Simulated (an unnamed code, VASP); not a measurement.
# BN: VASP beside the unnamed code

File INCAR:

```
SYSTEM = BN
ALGO = Normal
EDIFF = 1E-7
EDIFFG = -0.002
ENCUT = 600
GGA = CA
GGA_COMPAT = .False.
IBRION = 2
ISIF = 3
ISMEAR = 0
LASPH = .True.
LCHARG = .False.
LREAL = .False.
LWAVE = .False.
NELM = 120
NELMIN = 4
NSW = 100
PREC = Accurate
SIGMA = 0.02
```

KPOINTS

```
k-points
0
Gamma
  12 12 4
  0 0 0
```

Contents of POSCAR:

```
BN
1.0
    2.4888436504      0.0000000000      0.0000000000
   -1.2444218252      2.1554018273      0.0000000000
    0.0000000000      0.0000000000      6.5324323347
B N
2 2
Direct
    0.3333333333      0.6666666667      0.2500000000
    0.6666666667      0.3333333333      0.7500000000
    0.3333333333      0.6666666667      0.7500000000
    0.6666666667      0.3333333333      0.2500000000
```

Input for the unnamed code:

```yaml
crystal:
  lattice:
    - [2.4888436504, 0.0, 0.0]
    - [-1.2444218252, 2.1554018273, 0.0]
    - [0.0, 0.0, 6.5324323347]
  atoms:
    - { symbol: B, position: [0.3333333333, 0.6666666667, 0.25] }
    - { symbol: B, position: [0.6666666667, 0.3333333333, 0.75] }
    - { symbol: "N", position: [0.3333333333, 0.6666666667, 0.75] }
    - { symbol: "N", position: [0.6666666667, 0.3333333333, 0.25] }
basis:
  ecutwfc: 420
kpoints:
  mp_grid: { grid: [12, 12, 4] }
hamiltonian:
  xc: lda
  pseudopotentials: { kind: paw, paw: { folder: soft_1 } }
scf:
  occupations: { method: gaussian, width: 0.02 }
output:
  forces: true
  stress: true
  eigenvalues: true
relax:
  adjacent_minimum: "off"
  f_tol: 0.002
  max_steps: 80
  cell: { stress_tol: 0.02 }
```

Alike in both runs: task relaxation of cell and atoms; functional LDA; k mesh 12 × 12 × 4; occupations gaussian, width 0.02 eV; no spin polarisation.

|  | VASP | unnamed code |
| --- | --- | --- |
| version | VASP 6.6.1 | unnamed code |
| potentials or method | VASP PAW LDA potentials, release 64 (B, N), cutoff 600 eV | scalar-relativistic, plane waves, PAW |
| valence electrons in the cell | 16 | 16 |

```tsv
	VASP	unnamed code	unnamed code less VASP
gap on the k mesh at the Fermi level, each at its own relaxed structure (eV)	4.03	4.07	+0.038
relaxed volume (Å³/atom)	8.64	8.71	+0.065
relaxed cell length with the largest relative difference (Å)	6.436	6.494	+0.0580
```

LDA's correlation is that of Perdew and Zunger in VASP and of Perdew and Wang (1992) in the unnamed code.

Run times:

|  | VASP | unnamed code |
| --- | --- | --- |
| wall time | not given | 5.6 s |
| run on | 1 core | 2 threads |
| processor | Intel Xeon 6975P-C (Granite Rapids) | Intel Xeon Platinum 8488C (Sapphire Rapids) |
| launch command | `mpirun -np 1 vasp_std > vasp.out` | `dft run input.yaml --threads 2 --pin off --max-ram 5120MiB --backend cpu --events-out ev --progress --plain --runs-dir out` |

Each time is that of a single run on a host shared with other jobs, which can slow it. The unnamed code's time covers its whole relaxation, of 6 steps. The unnamed code was a development build. These times show the scale of the cost.
